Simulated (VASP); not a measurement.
# Ru in VASP: a series of runs

The runs below take Ru through single point, with r2SCAN.

Program: VASP 6.6.1. These are calculated values, not measurements. Logs are shortened: lines on timing, memory, paths and dates and some standing lists are left out, and cuts for length are marked.

## (1) The cell of the first run

The structure is orthorhombic, space group Fmmm (No. 69). Conventional cell: a = 3.857 Å, b = 3.869 Å, c = 8.120 Å, α = 90.00°, β = 90.00°, γ = 90.00°. Ru (site symmetry mm2) has 9 Ru at 2.43 to 2.73 Å within 3.2 Å.

## (2) Single point, r2SCAN

The input, POSCAR:

```
Ru
1.0
    1.9342860841     -4.0597788871      0.0000000000
    1.9342860841      4.0597788871      0.0000000000
    0.0000000000      0.0000000000      3.8568856963
Ru
4
Direct
    0.1497639548      0.8502360452     -0.0000006753
    0.6497639548      0.3502360452      0.5000006753
    0.8502360452      0.1497639548      1.0000006753
    0.3502360452      0.6497639548      0.4999993247
```

The input, INCAR.step1:

```
SYSTEM = Ru
PREC = Accurate ; ENCUT = 620
ISMEAR = 0 ; SIGMA = 0.1
LREAL = .FALSE. ; LASPH = .TRUE.
NELM = 120 ; NBANDS = 40
GGA = PE ; ALGO = Normal
EDIFF = 1E-5 ; LWAVE = .TRUE.
LCHARG = .FALSE. ; GGA_COMPAT = .FALSE.
```

The input, INCAR.step2:

```
SYSTEM = Ru
PREC = Accurate ; ENCUT = 620
EDIFF = 1E-6 ; ISMEAR = 0
SIGMA = 0.1 ; LREAL = .FALSE.
LASPH = .TRUE. ; NELM = 120
ALGO = Normal ; ISIF = 2
LWAVE = .FALSE. ; LCHARG = .TRUE.
METAGGA = R2SCAN ; LMIXTAU = .TRUE.
LELF = .TRUE. ; LVHAR = .TRUE.
NBANDS = 40 ; ISTART = 1
GGA_COMPAT = .FALSE.
```

The input, KPOINTS:

```
Automatic mesh
0
G
  6 6 4
  0 0 0
```

Potentials or basis: VASP PAW PBE potentials, release 64 (Ru_sv).

On the command line:

```bash
> cat potpaw_PBE.64/Ru_sv/POTCAR > POTCAR
> cp INCAR.step1 INCAR
> mpirun -np 1 vasp_std > vasp.out
> cp INCAR.step2 INCAR
> mpirun -np 1 vasp_std > vasp.out
```

OUTCAR:

```text
SYSTEM = Ru
   PREC = Accurate
   ENCUT = 620
   EDIFF = 1E-6
   ISMEAR = 0
   LREAL = .FALSE.
   LASPH = .TRUE.
   NELM = 120
   ISIF = 2
   METAGGA = R2SCAN
   ISTART = 1

 ion  position               nearest neighbor table
   1  0.150  0.850  1.000-   3 2.43   4 2.52   4 2.52   3 2.53   3 2.53   2 2.73   2 2.73   2 2.73
                             2 2.73
   2  0.650  0.350  0.500-   4 2.43   3 2.52   3 2.52   4 2.53   4 2.53   1 2.73   1 2.73   1 2.73
                             1 2.73
   3  0.850  0.150  0.000-   1 2.43   2 2.52   2 2.52   1 2.53   1 2.53   4 2.73   4 2.73   4 2.73
                             4 2.73
   4  0.350  0.650  0.500-   2 2.43   1 2.52   1 2.52   2 2.53   2 2.53   3 2.73   3 2.73   3 2.73
                             3 2.73

  LATTYP: Found a base centered orthorhombic cell.
 ALAT       =     3.8685721682
 B/A-ratio  =     2.0988513129
 C/A-ratio  =     0.9969791253

  Lattice vectors:

 A1 = (   1.9342860841,  -4.0597788871,   0.0000000000)
 A2 = (   1.9342860841,   4.0597788871,   0.0000000000)
 A3 = (   0.0000000000,   0.0000000000,   3.8568856963)

Analysis of symmetry for initial positions (statically):
=====================================================================
 Subroutine PRICEL returns following result:

  LATTYP: Found a face centered orthorhombic cell.
 ALAT       =     3.8568856963
 B/A-ratio  =     1.0030300281
 C/A-ratio  =     2.1052108913

  Lattice vectors:

 A1 = (   1.9342860841,   4.0597788871,   0.0000000000)
 A2 = (   0.0000000000,   4.0597788871,   1.9284376390)
 A3 = (   1.9342860841,   0.0000000000,   1.9284480573)

   2 primitive cells build up your supercell.

 Routine SETGRP: Setting up the symmetry group for a
 base centered orthorhombic supercell.

 Subroutine GETGRP returns: Found  8 space group operations
 (whereof  8 operations were pure point group operations)
 out of a pool of  8 trial point group operations.

The static configuration has the point symmetry D_2h.

Analysis of symmetry for dynamics (positions and initial velocities):
=====================================================================
 Subroutine PRICEL returns following result:

  LATTYP: Found a face centered orthorhombic cell.
 ALAT       =     3.8568856963
 B/A-ratio  =     1.0030300281
 C/A-ratio  =     2.1052108913

  Lattice vectors:

 A1 = (   1.9342860841,   4.0597788871,   0.0000000000)
 A2 = (   0.0000000000,   4.0597788871,   1.9284376390)
 A3 = (   1.9342860841,   0.0000000000,   1.9284480573)

   2 primitive cells build up your supercell.

 Routine SETGRP: Setting up the symmetry group for a
 base centered orthorhombic supercell.

 Subroutine GETGRP returns: Found  8 space group operations
 (whereof  8 operations were pure point group operations)
 out of a pool of  8 trial point group operations.

The dynamic configuration has the point symmetry D_2h.

 Subroutine INISYM returns: Found  8 space group operations
 (whereof  8 operations are pure point group operations),
 and found     2 'primitive' translations

----------------------------------------------------------------------------------------

                                     Primitive cell

  volume of cell :      30.2873

  direct lattice vectors                    reciprocal lattice vectors
     1.934286084  4.059778887  0.000000000     0.258494002  0.123159084 -0.259276546
     0.000000000  4.059778887  1.928437639    -0.258494002  0.123159749  0.259276546
     1.934286084  0.000000000  1.928448057     0.258492605 -0.123159084  0.259276546

  length of vectors
     4.497028715  4.494516252  2.731368625     0.386279220  0.386279432  0.386278286

  position of ions in fractional coordinates (direct lattice)
     0.850237125  0.850234965  0.149762875
     0.149765576  0.149762333  0.850234424

  ion indices of the primitive-cell ions
   primitive index   ion index
                 1           1
                 2           3

----------------------------------------------------------------------------------------

 KPOINTS: Automatic mesh

Automatic generation of k-mesh.
 Grid dimensions read from file:
 generate k-points for:    6    6    4

 Generating k-lattice:

  Cartesian coordinates                     Fractional coordinates (reciprocal lattice)
     0.043082217 -0.020526569  0.000000000     0.166666667  0.000000000  0.000000000
     0.043082217  0.020526569  0.000000000     0.000000000  0.166666667  0.000000000
     0.000000000  0.000000000  0.064819136     0.000000000  0.000000000  0.250000000

  Length of vectors
     0.047722296  0.047722296  0.064819136

  Shift w.r.t. Gamma in fractional coordinates (k-lattice)
     0.000000000  0.000000000  0.000000000

 Subroutine IBZKPT returns following result:
 ===========================================

 Found     39 irreducible k-points:

 Following reciprocal coordinates:
            Coordinates               Weight
  0.000000  0.000000  0.000000      1.000000
  0.166667  0.000000  0.000000      4.000000
  0.333333  0.000000  0.000000      4.000000
  0.500000  0.000000  0.000000      2.000000
  0.166667  0.166667  0.000000      2.000000
  0.333333  0.166667  0.000000      4.000000
[... 16 lines left out ...]
  0.333333  0.333333  0.250000      4.000000
  0.500000  0.333333  0.250000      8.000000
 [... further k-points ...]
   k-points           NKPTS =     39   k-points in BZ     NKDIM =     39   number of bands    NBANDS=     40
   number of dos      NEDOS =    301   number of ions     NIONS =      4
   total plane-waves  NPLWV =  51200
   dimension x,y,z NGX =    40 NGY =   40 NGZ =   32
   dimension x,y,z NGXF=    80 NGYF=   80 NGZF=   64
   ions per type =               4
   NGX,Y,Z   is equivalent  to a cutoff of  14.79, 14.79, 13.79 a.u.
   NGXF,Y,Z  is equivalent  to a cutoff of  29.57, 29.57, 27.59 a.u.
 SYSTEM =  Ru
   PREC   = accura    normal or accurate (medium, high low for compatibility)
   ISTART =      1    job   : 0-new  1-cont  2-samecut
   ICHARG =      0    charge: 1-file 2-atom 10-const
   ISPIN  =      1    spin polarized calculation?
   LNONCOLLINEAR =      F non collinear calculations
   LSORBIT =      F    spin-orbit coupling
   LASPH  =      T    aspherical Exc in radial PAW
   ENCUT  =  620.0 eV  45.57 Ry    6.75 a.u.   9.13  9.13  7.83*2*pi/ulx,y,z
   NELM   =    120;   NELMIN=  2; NELMDL=  0     # of ELM steps
   EDIFF  = 0.1E-05   stopping-criterion for ELM
   LREAL  =      F    real-space projection
   EDIFFG = 0.1E-04   stopping-criterion for IOM
   NSW    =      0    number of steps for IOM
   IBRION =     -1    ionic relax: 0-MD 1-quasi-New 2-CG
   NFREE  =      0    steps in history (QN), initial steepest desc. (CG)
   ISIF   =      2    stress and relaxation
   ISYM   =      2    0-nonsym 1-usesym 2-fastsym
   POTIM  = 0.5000    time-step for ionic-motion
   TEBEG  =    0.0;   TEEND  =   0.0 temperature during run
   PSTRESS=    0.0 pullay stress
   NELECT =      64.0000    total number of electrons
   NUPDOWN=      -1.0000    fix difference up-down
   EMIN   =  10.00;   EMAX   =-10.00  energy-range for DOS
   EFERMI =   0.00;   METHOD = LEGACY
   ISMEAR =     0;   SIGMA  =   0.10  broadening in eV -4-tet -1-fermi 0-gaus
   EFERMI_NEDOS =   21; number of points for ismear=-14 and -15
   IALGO  =     38    algorithm
   IMIX   =      4    mixing-type and parameters
     AMIX     =   0.40;   BMIX     =  1.00
     AMIX_MAG =   1.60;   BMIX_MAG =  1.00
  volume/ion in A,a.u.               =      15.14       102.19
  Fermi-wavevector in a.u.,A,eV,Ry     =   1.667394  3.150918 37.826950  2.780202
  Thomas-Fermi vector in A             =   2.753423
   LORBIT       =      0    0 simple, 1 ext, 2 COOP (PROOUT), +10 PAW based schemes
   METAGGA = R2SCAN    functional components
   LHFCALC =     F    Hartree Fock is set to
   AEXX    =    0.0000 exact exchange contribution
   IVDW    =     0    specifies the selected vdW correction
   LEPSILON=     F    determine dielectric tensor
   LRPA    =     F    only Hartree local field effects (RPA)
 non-spin polarized calculation
 Gauss-broadening in eV      SIGMA  =   0.10
  energy-cutoff  :      620.00
  volume of cell :       60.57
 maximum number of plane-waves:      2144
 NGX is ok and might be reduce to    40

 number of electron      64.0000015 magnetization

 Free energy of the ion-electron system (eV)
  ---------------------------------------------------
  ext. energy  EPLUGINS =         0.00000000
  ---------------------------------------------------
  free energy    TOTEN  =      -100.24468663 eV

  energy without entropy =     -100.23255618  energy(sigma->0) =     -100.23862140

 E-fermi :  12.8715     XC(G=0): -14.4948

 val. band max:       12.8334561967   @ k =   0.5000   0.0000   0.0000
 cond. band min:      12.9010497823   @ k =   0.1667   0.0000   0.0000
 fundamental gap:      0.0675935856
 Fermi energy:        12.8715285937

 k-point     1 :       0.0000    0.0000    0.0000
  band No.  band energies     occupation
      1     -62.2734      2.00000
      2     -62.0353      2.00000
      3     -61.9393      2.00000
      4     -61.9079      2.00000
      5     -32.1441      2.00000
      6     -31.8423      2.00000
[... 32 lines left out ...]
     39      16.9529      0.00000
     40      21.5012      0.00000

 k-point     2 :       0.1667    0.0000    0.0000
  band No.  band energies     occupation
      1     -62.2530      2.00000
      2     -62.0353      2.00000
      3     -61.9534      2.00000
      4     -61.9147      2.00000
      5     -32.1061      2.00000
      6     -31.8005      2.00000
[... 32 lines left out ...]
     39      18.9330      0.00000
     40      19.5986      0.00000

 k-point     3 :       0.3333    0.0000    0.0000
  band No.  band energies     occupation
      1     -62.1975      2.00000
      2     -62.0576      2.00000
      3     -61.9695      2.00000
      4     -61.9329      2.00000
      5     -32.0101      2.00000
      6     -31.8062      2.00000
[... 853 lines left out ...]
  band No.  band energies     occupation
      1     -62.0884      2.00000
      2     -62.0852      2.00000
      3     -62.0284      2.00000
      4     -61.9565      2.00000
      5     -31.9888      2.00000
      6     -31.8355      2.00000
[... 32 lines left out ...]
     39      16.0615      0.00000
     40      20.4474      0.00000

 k-point    24 :       0.5000    0.3333    0.2500
  band No.  band energies     occupation
      1     -62.1375      2.00000
      2     -62.0491      2.00000
      3     -62.0066      2.00000
      4     -61.9660      2.00000
      5     -31.8841      2.00000
      6     -31.7354      2.00000
[... 32 lines left out ...]
     39      18.5106      0.00000
     40      19.0164      0.00000

 [... further k-points ...]

------------------------ aborting loop because EDIFF is reached ----------------------------------------

  FORCE on cell =-STRESS in cart. coord.  units (eV):
  Direction    XX          YY          ZZ          XY          YZ          ZX
  --------------------------------------------------------------------------------------
  -------------------------------------------------------------------------------------
  Total        0.0438084      0.0503862      0.0401521      0.0000000      0.0000000      0.0000000
  in kB        1.1587202      1.3327010      1.0620117      0.0000000      0.0000000      0.0000000
  external PRESSURE =       1.1844776 kB  Pullay stress =       0.0000000 kB

 VOLUME and BASIS-vectors are now :
 -----------------------------------------------------------------------------
  energy-cutoff  :      620.00
  volume of cell :       60.57
      direct lattice vectors                 reciprocal lattice vectors
     1.934286084 -4.059778887  0.000000000     0.258493304 -0.123159417  0.000000000
     1.934286084  4.059778887  0.000000000     0.258493304  0.123159417  0.000000000
     0.000000000  0.000000000  3.856885696     0.000000000  0.000000000  0.259276546

 POSITION                                       TOTAL-FORCE (eV/Angst)
 -----------------------------------------------------------------------------------
      1.93429      2.84376      3.85688         0.000000      0.005463      0.000000
      1.93429     -1.21602      1.92845         0.000000      0.005463      0.000000
      1.93429     -2.84376      0.00000         0.000000     -0.005463      0.000000
      1.93429      1.21602      1.92844         0.000000     -0.005463      0.000000
 -----------------------------------------------------------------------------------
    total drift:                                0.000000      0.000000     -0.000000

  FREE ENERGIE OF THE ION-ELECTRON SYSTEM (eV)
  ---------------------------------------------------
  free  energy   TOTEN  =      -100.2446866268 eV

  energy  without entropy=     -100.2325561781  energy(sigma->0) =     -100.23862140
```

Wall time 5.7 min (1 thread of Intel Xeon Platinum 8259CL at 2.50GHz (Skylake/Cascade Lake), shared host); peak memory 0.27 GiB.

What came out:

```
Free energy            : -100.2447 eV
Pressure               : 0.1 GPa
Largest force          : 0.005 eV/Å
Band gap on the k mesh : zero (bands 32 and 33 overlap by 2.42 eV)
```

Forces in eV/Å, atoms in the order of the input:
```
Ru   0.000  0.005  0.000
Ru   0.000  0.005  0.000
Ru   0.000 -0.005  0.000
Ru   0.000 -0.005  0.000
```

Caveat: the k points lie up to 0.41 Å⁻¹ apart, too coarse for converged energies and pressures of a metal; the PAW data sets were made with another functional, which shifts forces and pressure a little.

## (3) Single point, r2SCAN

The input, POSCAR:

```
Ru
1.0
   -1.3639766349      1.3639766349      4.0647135132
    1.3639766349     -1.3639766349      4.0647135132
    1.3639766349      1.3639766349     -4.0647135132
Ru
2
Direct
    0.8504261458      0.8504261458      0.0000000000
    0.1495738542      0.1495738542      0.0000000000
```

The input, INCAR.step1:

```
PREC = Accurate ; ENCUT = 520
ISMEAR = 0 ; SIGMA = 0.1
LREAL = F ; LASPH = T
NELM = 80 ; NBANDS = 21
GGA = PE ; ALGO = Normal
EDIFF = 1E-4 ; LWAVE = T
LCHARG = F ; KPAR = 4
```

The input, INCAR.step2:

```
PREC = Accurate ; ENCUT = 520
EDIFF = 1E-6 ; ISMEAR = 0
SIGMA = 0.1 ; LREAL = F
LASPH = T ; NELM = 80
ALGO = Normal ; ISIF = 2
LWAVE = F ; LCHARG = F
METAGGA = R2SCAN ; LMIXTAU = T
NBANDS = 21 ; ISTART = 1
KPAR = 4
```

The input, KPOINTS:

```
regular mesh
0
Gamma
  28 28 28
```

Potentials or basis: VASP PAW PBE potentials, release 64 (Ru_pv).

On the command line:

```bash
> cat potpaw_PBE.64/Ru_pv/POTCAR > POTCAR
> cp INCAR.step1 INCAR
> mpirun -np 4 vasp_std > vasp.out
> cp INCAR.step2 INCAR
> mpirun -np 4 vasp_std > vasp.out
```

Wall time 64 min (4 MPI ranks of Oxide Virtual Turin-like, shared host); peak memory 0.87 GiB.

It converged, with:

| Property | Result |
| --- | --- |
| Free energy | -50.0328 eV |
| Pressure | 1.3 GPa |
| Largest force | 0.067 eV/Å |
| Band gap on the k mesh | zero (bands 14 and 15 overlap by 3.42 eV) |

Forces on the atoms (eV/Å):
```
Ru   0.000  0.000  0.067
Ru   0.000  0.000 -0.067
```

Stress tensor (GPa, compression positive):
```
1.23 0.00 0.00
0.00 1.23 0.00
0.00 0.00 1.45
```

Levels at points of the mesh, in eV from the Fermi level:
| k point | band 11 | band 12 | band 13 | band 14 | band 15 | band 16 | band 17 | band 18 |
| --- | --- | --- | --- | --- | --- | --- | --- | --- |
| (0.00, 0.00, 0.00) | -2.62 | -1.47 | -1.47 | -0.48 | -0.02 | -0.02 | 1.71 | 3.82 |
| (0.50, 0.00, 0.00) | -2.69 | -2.48 | -1.05 | -0.46 | 0.77 | 1.77 | 3.32 | 4.44 |
| (0.50, 0.50, 0.00) | -2.27 | -1.52 | 1.56 | 2.00 | 2.15 | 2.33 | 3.99 | 8.60 |
| (0.50, 0.50, 0.50) | -2.81 | -2.81 | -2.46 | -0.31 | 1.47 | 1.96 | 2.10 | 2.10 |

Caveat: the PAW data sets were made with another functional, which shifts forces and pressure a little.

The gap in the log of VASP goes by the Fermi energy; the results here count the filled bands.